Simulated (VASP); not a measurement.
# Si4F (P6mm) in VASP: relaxation of cell and atoms with PBE

Aim: the relaxation of cell and atoms of Si4F with PBE.

Everything below comes from runs of VASP 6.6.1. Logs are shortened: lines on timing, memory, paths and dates and some standing lists are left out, and cuts for length are marked.

## (1) The cell of the first run

It takes space group P6mm (No. 183, hexagonal). The conventional cell has a = 4.014 Å, b = 4.014 Å, c = 6.183 Å, α = 90.00°, β = 90.00°, γ = 120.00°. Si (site symmetry 2mm) has 6 Si at 2.01 to 2.08 Å within 2.7 Å. Si (site symmetry 6mm) has 6 Si at 2.08 Å and 1 F at 2.52 Å within 2.8 Å. Within 3.3 Å of F (site symmetry 6mm) lie 1 Si at 2.52 Å.

The cell was generated, and may not be a known phase.

## (2) Relaxation of cell and atoms, PBE

File INCAR:

```
SYSTEM = Si4F
PREC = Accurate
ENCUT = 1350
EDIFF = 1E-7
ISMEAR = 0
SIGMA = 0.1
LREAL = .FALSE.
LASPH = .TRUE.
NELM = 120
ALGO = Normal
ISIF = 3
LWAVE = .FALSE.
LCHARG = .FALSE.
GGA = PE
IBRION = 2
NSW = 90
EDIFFG = -0.04
GGA_COMPAT = .FALSE.
NELMIN = 4
```

File KPOINTS:

```
Automatic mesh
0
G
  6 6 4
  0 0 0
```

File POSCAR:

```
Si4F
1.0
    4.0142102300      0.0000000000      0.0000000000
   -2.0071051100      3.4764080300      0.0000000000
    0.0000000000      0.0000000000      6.1834999100
Si F
4 1
Direct
    0.5000000000      0.0000000000      0.0414101200
    0.0000000000      0.5000000000      0.0414101200
    0.5000000000      0.5000000000      0.0414101200
    0.0000000000      0.0000000000      0.9524718700
    0.0000000000      0.0000000000      0.5452937600
```

Potentials or basis: VASP PAW PBE potentials, release 64 (Si, F_h).

Run with:

```console
> cat potpaw_PBE.64/Si/POTCAR potpaw_PBE.64/F_h/POTCAR > POTCAR
> mpirun -np 1 vasp_std > vasp.out
```

OUTCAR:

```text
SYSTEM = Si4F
   PREC = Accurate
   ENCUT = 1350
   EDIFF = 1E-7
   ISMEAR = 0
   LREAL = .FALSE.
   LASPH = .TRUE.
   NELM = 120
   ISIF = 3
   GGA = PE
   IBRION = 2
   NSW = 90
   EDIFFG = -0.04
   NELMIN = 4

 ion  position               nearest neighbor table
   1  0.500  0.000  0.041-   3 2.01   3 2.01   2 2.01   2 2.01   4 2.08   4 2.08
   2  0.000  0.500  0.041-   1 2.01   1 2.01   3 2.01   3 2.01   4 2.08   4 2.08
   3  0.500  0.500  0.041-   1 2.01   1 2.01   2 2.01   2 2.01   4 2.08   4 2.08
   4  0.000  0.000  0.952-   2 2.08   2 2.08   3 2.08   3 2.08   1 2.08   1 2.08
   5  0.000  0.000  0.545-

  LATTYP: Found a hexagonal cell.
 ALAT       =     4.0142102300
 C/A-ratio  =     1.5404026087

  Lattice vectors:

 A1 = (   4.0142102300,   0.0000000000,   0.0000000000)
 A2 = (  -2.0071051100,   3.4764080300,   0.0000000000)
 A3 = (   0.0000000000,   0.0000000000,   6.1834999100)

Analysis of symmetry for initial positions (statically):
=====================================================================
 Subroutine PRICEL returns:
 Original cell was already a primitive cell.

 Routine SETGRP: Setting up the symmetry group for a
 hexagonal supercell.

 Subroutine GETGRP returns: Found 12 space group operations
 (whereof 12 operations were pure point group operations)
 out of a pool of 24 trial point group operations.

The static configuration has the point symmetry C_6v.

Analysis of symmetry for dynamics (positions and initial velocities):
=====================================================================
 Subroutine PRICEL returns:
 Original cell was already a primitive cell.

 Routine SETGRP: Setting up the symmetry group for a
 hexagonal supercell.

 Subroutine GETGRP returns: Found 12 space group operations
 (whereof 12 operations were pure point group operations)
 out of a pool of 24 trial point group operations.

The dynamic configuration has the point symmetry C_6v.

 Subroutine INISYM returns: Found 12 space group operations
 (whereof 12 operations are pure point group operations),
 and found     1 'primitive' translations

----------------------------------------------------------------------------------------

                                     Primitive cell

  volume of cell :      86.2909

  direct lattice vectors                    reciprocal lattice vectors
     4.014210230  0.000000000  0.000000000     0.249115005  0.143826615  0.000000000
    -2.007105110  3.476408030  0.000000000     0.000000000  0.287653230  0.000000000
     0.000000000  0.000000000  6.183499910     0.000000000  0.000000000  0.161720711

  length of vectors
     4.014210230  4.014210223  6.183499910     0.287653230  0.287653230  0.161720711

  position of ions in fractional coordinates (direct lattice)
     0.500000000  0.000000000  0.041410120
     0.000000000  0.500000000  0.041410120
     0.500000000  0.500000000  0.041410120
     0.000000000  0.000000000  0.952471870
     0.000000000  0.000000000  0.545293760

  ion indices of the primitive-cell ions
   primitive index   ion index
                 1           1
                 2           2
                 3           3
                 4           4
                 5           5

----------------------------------------------------------------------------------------

 KPOINTS: Automatic mesh

Automatic generation of k-mesh.
 Grid dimensions read from file:
 generate k-points for:    6    6    4

 Generating k-lattice:

  Cartesian coordinates                     Fractional coordinates (reciprocal lattice)
     0.041519167  0.023971102  0.000000000     0.166666667  0.000000000  0.000000000
     0.000000000  0.047942205  0.000000000     0.000000000  0.166666667  0.000000000
     0.000000000  0.000000000  0.040430178     0.000000000  0.000000000  0.250000000

  Length of vectors
     0.047942205  0.047942205  0.040430178

  Shift w.r.t. Gamma in fractional coordinates (k-lattice)
     0.000000000  0.000000000  0.000000000

 Subroutine IBZKPT returns following result:
 ===========================================

 Found     21 irreducible k-points:

 Following reciprocal coordinates:
            Coordinates               Weight
  0.000000  0.000000  0.000000      1.000000
  0.166667  0.000000  0.000000      6.000000
  0.333333  0.000000  0.000000      6.000000
  0.500000  0.000000  0.000000      3.000000
  0.166667  0.166667  0.000000      6.000000
  0.333333  0.166667  0.000000     12.000000
[... 13 lines left out ...]
  0.333333  0.166667  0.500000     12.000000
  0.333333  0.333333  0.500000      2.000000
   k-points           NKPTS =     21   k-points in BZ     NKDIM =     21   number of bands    NBANDS=     15
   number of dos      NEDOS =    301   number of ions     NIONS =      5
   total plane-waves  NPLWV = 184320
   dimension x,y,z NGX =    48 NGY =   48 NGZ =   80
   dimension x,y,z NGXF=    96 NGYF=   96 NGZF=  160
   ions per type =               4   1
   NGX,Y,Z   is equivalent  to a cutoff of  19.88, 19.88, 21.51 a.u.
   NGXF,Y,Z  is equivalent  to a cutoff of  39.76, 39.76, 43.02 a.u.
 SYSTEM =  Si4F
   PREC   = accura    normal or accurate (medium, high low for compatibility)
   ISTART =      0    job   : 0-new  1-cont  2-samecut
   ICHARG =      2    charge: 1-file 2-atom 10-const
   ISPIN  =      1    spin polarized calculation?
   LNONCOLLINEAR =      F non collinear calculations
   LSORBIT =      F    spin-orbit coupling
   LASPH  =      T    aspherical Exc in radial PAW
   ENCUT  = 1350.0 eV  99.22 Ry    9.96 a.u.  12.03 12.03 18.52*2*pi/ulx,y,z
   NELM   =    120;   NELMIN=  4; NELMDL= -5     # of ELM steps
   EDIFF  = 0.1E-06   stopping-criterion for ELM
   LREAL  =      F    real-space projection
   EDIFFG = -.4E-01   stopping-criterion for IOM
   NSW    =     90    number of steps for IOM
   IBRION =      2    ionic relax: 0-MD 1-quasi-New 2-CG
   NFREE  =      1    steps in history (QN), initial steepest desc. (CG)
   ISIF   =      3    stress and relaxation
   ISYM   =      2    0-nonsym 1-usesym 2-fastsym
   POTIM  = 0.5000    time-step for ionic-motion
   TEBEG  =    0.0;   TEEND  =   0.0 temperature during run
   PSTRESS=    0.0 pullay stress
   NELECT =      23.0000    total number of electrons
   NUPDOWN=      -1.0000    fix difference up-down
   EMIN   =  10.00;   EMAX   =-10.00  energy-range for DOS
   EFERMI =   0.00;   METHOD = LEGACY
   ISMEAR =     0;   SIGMA  =   0.10  broadening in eV -4-tet -1-fermi 0-gaus
   EFERMI_NEDOS =   21; number of points for ismear=-14 and -15
   IALGO  =     38    algorithm
   IMIX   =      4    mixing-type and parameters
     AMIX     =   0.40;   BMIX     =  1.00
     AMIX_MAG =   1.60;   BMIX_MAG =  1.00
  volume/ion in A,a.u.               =      17.26       116.46
  Fermi-wavevector in a.u.,A,eV,Ry     =   1.053568  1.990954 15.102528  1.110005
  Thomas-Fermi vector in A             =   2.188694
   LORBIT       =      0    0 simple, 1 ext, 2 COOP (PROOUT), +10 PAW based schemes
   GGA     = PE    functional components
   LHFCALC =     F    Hartree Fock is set to
   AEXX    =    0.0000 exact exchange contribution
   IVDW    =     0    specifies the selected vdW correction
   LEPSILON=     F    determine dielectric tensor
   LRPA    =     F    only Hartree local field effects (RPA)
 conjugate gradient relaxation of ions
 non-spin polarized calculation
 Gauss-broadening in eV      SIGMA  =   0.10
  energy-cutoff  :     1350.00
  volume of cell :       86.29
 maximum number of plane-waves:      9768
   NGX = 25   NGY = 25   NGZ = 37

--------------------------------------- Ionic step        1  -------------------------------------------

 number of electron      23.0000001 magnetization

 Free energy of the ion-electron system (eV)
  ---------------------------------------------------
  ext. energy  EPLUGINS =         0.00000000
  ---------------------------------------------------
  free energy    TOTEN  =       -12.84449797 eV

  energy without entropy =      -12.82832735  energy(sigma->0) =      -12.83641266

 E-fermi :   3.9028     XC(G=0):  -8.6632

 val. band max:        3.8811202144   @ k =   0.1667   0.1667   0.2500
 cond. band min:       3.9366747449   @ k =   0.1667   0.1667   0.5000
 fundamental gap:      0.0555545305
 Fermi energy:         3.9027989935

 k-point     1 :       0.0000    0.0000    0.0000
  band No.  band energies     occupation
      1     -15.6935      2.00000
      2     -12.6918      2.00000
      3      -3.5431      2.00000
      4      -3.1198      2.00000
      5      -3.1198      2.00000
      6      -2.8552      2.00000
      7       0.4360      2.00000
      8       0.4909      2.00000
      9       0.4909      2.00000
     10       2.4155      2.00000
     11       3.1304      2.00000
     12       3.1304      2.00000
     13       5.8825      0.00000
     14       8.1979      0.00000
     15       8.2480      0.00000
[... 468 lines left out ...]
  FREE ENERGIE OF THE ION-ELECTRON SYSTEM (eV)
  ---------------------------------------------------
  free  energy   TOTEN  =       -22.0354327878 eV

  energy  without entropy=      -22.0111726891  energy(sigma->0) =      -22.02330274

[... ionic steps 4 to 22 ...]

--------------------------------------- Ionic step       23  -------------------------------------------

 number of electron      22.9999995 magnetization

------------------------ aborting loop because EDIFF is reached ----------------------------------------

  FORCE on cell =-STRESS in cart. coord.  units (eV):
  Direction    XX          YY          ZZ          XY          YZ          ZX
  --------------------------------------------------------------------------------------
  -------------------------------------------------------------------------------------
  Total       -0.0367773     -0.0367773      0.1779942     -0.0000000     -0.0000000      0.0000000
  in kB       -0.5143428     -0.5143428      2.4893107     -0.0000000     -0.0000000      0.0000000
  external PRESSURE =       0.4868750 kB  Pullay stress =       0.0000000 kB
[... 63 lines left out ...]
  energy  without entropy=      -23.7595848284  energy(sigma->0) =      -23.76637383

--------------------------------------- Ionic step       25  -------------------------------------------

 number of electron      22.9999995 magnetization

 Free energy of the ion-electron system (eV)
  ---------------------------------------------------
  ext. energy  EPLUGINS =         0.00000000
  ---------------------------------------------------
  free energy    TOTEN  =       -23.77350347 eV

  energy without entropy =      -23.75987252  energy(sigma->0) =      -23.76668800

 E-fermi :   3.4164     XC(G=0):  -8.0432

 val. band max:        3.3210263668   @ k =   0.3333   0.1667   0.5000
 cond. band min:       3.4172336092   @ k =   0.3333   0.1667   0.2500
 fundamental gap:      0.0962072424
 Fermi energy:         3.4163525911

 k-point     1 :       0.0000    0.0000    0.0000
  band No.  band energies     occupation
      1     -21.8833      2.00000
      2      -9.0721      2.00000
      3      -5.0553      2.00000
      4      -2.9238      2.00000
      5      -2.9238      2.00000
      6      -2.1725      2.00000
      7      -0.9556      2.00000
      8      -0.9556      2.00000
      9      -0.9006      2.00000
     10      -0.8338      2.00000
     11      -0.8338      2.00000
     12       1.0340      2.00000
     13       5.5119      0.00000
     14       6.0906      0.00000
     15       6.0906      0.00000
[... 390 lines left out ...]
  FREE ENERGIE OF THE ION-ELECTRON SYSTEM (eV)
  ---------------------------------------------------
  free  energy   TOTEN  =       -23.7735034739 eV

  energy  without entropy=      -23.7598725202  energy(sigma->0) =      -23.76668800

 reached required accuracy - stopping structural energy minimisation
```

It took 32 min on 1 thread of Intel Xeon Platinum 8259CL at 2.50GHz (Skylake/Cascade Lake), shared host; peak memory 0.54 GiB.

What came out:

* Free energy: -23.7735 eV
* Relaxed volume: 22.96 Å³/atom
* Relaxed cell: a = 4.889 Å, b = 4.889 Å, c = 5.545 Å, α = 90.00°, β = 90.00°, γ = 120.00°
* Space group after relaxing (to 0.1 Å): P6mm (No. 183)
* Energy gained by relaxing: 2185.8 meV/atom
* Ionic steps: 25
* Pressure after relaxing: 0.0 GPa
* Largest force after relaxing: 0.030 eV/Å
* Band gap on the k mesh: zero (an odd number of electrons rules out a gap without spin polarisation)

Forces on the atoms (eV/Å):
```
Si   0.000  0.000 -0.012
Si   0.000  0.000 -0.012
Si   0.000  0.000 -0.012
Si   0.000  0.000  0.030
F    0.000  0.000  0.007
```

Step by step:
| step | energy change (eV) | largest force (eV/Å) | pressure (GPa) | volume (Å³) |
| --- | --- | --- | --- | --- |
| 1 | 0.0000 | 7.2211 | 63.70 | 86.29 |
| 2 | -6.2834 | 3.1082 | -11.11 | 190.20 |
| 3 | -9.1909 | 2.6690 | -4.78 | 131.65 |
| 4 | -9.1934 | 2.6815 | -4.48 | 130.66 |
| 5 | -9.1923 | 2.6963 | -4.12 | 129.51 |
| 6 | -10.3025 | 3.0883 | -3.75 | 120.71 |
| 7 | -8.8023 | 18.9990 | 12.50 | 105.45 |
| 8 | -10.4538 | 2.8966 | -3.45 | 118.37 |
| 9 | -10.8820 | 0.5258 | -0.23 | 111.88 |
| 10 | -10.8839 | 0.5484 | -1.02 | 112.86 |
| 11 | -10.8877 | 0.1652 | -0.69 | 112.43 |
| 12 | -10.8987 | 0.2260 | 0.30 | 110.84 |
| 13 | -10.8989 | 0.2367 | 0.46 | 110.60 |
| 14 | -10.9073 | 0.1934 | 0.58 | 111.07 |
| 15 | -10.9214 | 0.3715 | 0.96 | 112.49 |
| 16 | -10.9239 | 0.2828 | 0.80 | 112.97 |
| 17 | -10.9254 | 0.1073 | 0.44 | 114.06 |
| 18 | -10.9256 | 0.1481 | 0.52 | 113.79 |
| 19 | -10.9266 | 0.1126 | 0.43 | 113.92 |
| 20 | -10.9282 | 0.0648 | 0.15 | 114.30 |
| 21 | -10.9284 | 0.0918 | 0.03 | 114.46 |
| 22 | -10.9285 | 0.0517 | 0.03 | 114.51 |
| 23 | -10.9285 | 0.0483 | 0.05 | 114.56 |
| 24 | -10.9287 | 0.0437 | 0.05 | 114.62 |
| 25 | -10.9290 | 0.0300 | 0.03 | 114.80 |

Final structure:
```xyz
5
Lattice="4.8895 0.0000 0.0000 -2.4447 4.2344 0.0000 0.0000 0.0000 5.5448" Properties=species:S:1:pos:R:3 pbc="T T T"
Si    2.4447    0.0000    0.2943
Si   -1.2224    2.1172    0.2943
Si    1.2224    2.1172    0.2943
Si    0.0000    0.0000    4.8714
F     0.0000    0.0000    3.2394
```

Levels at points of the mesh, in eV from the Fermi level:
```tsv
k point	band 10	band 11	band 12	band 13	band 14	band 15
(0.00, 0.00, 0.00)	-4.25	-4.25	-2.38	2.10	2.67	2.67
(0.50, 0.00, 0.00)	-1.20	0.60	0.76	0.89	1.28	2.43
(0.00, 0.00, 0.50)	-4.22	-4.22	-2.48	2.40	2.40	3.71
(0.50, 0.00, 0.50)	-1.76	0.62	0.79	0.83	1.19	2.38
```

Caveat: the volume moved by over 15 % at a fixed basis, so the end points are rough; an odd number of electrons without spin polarisation forces a metal; a magnetic or distorted state may lie lower.

The gap in the log of VASP goes by the Fermi energy; the results here count the filled bands.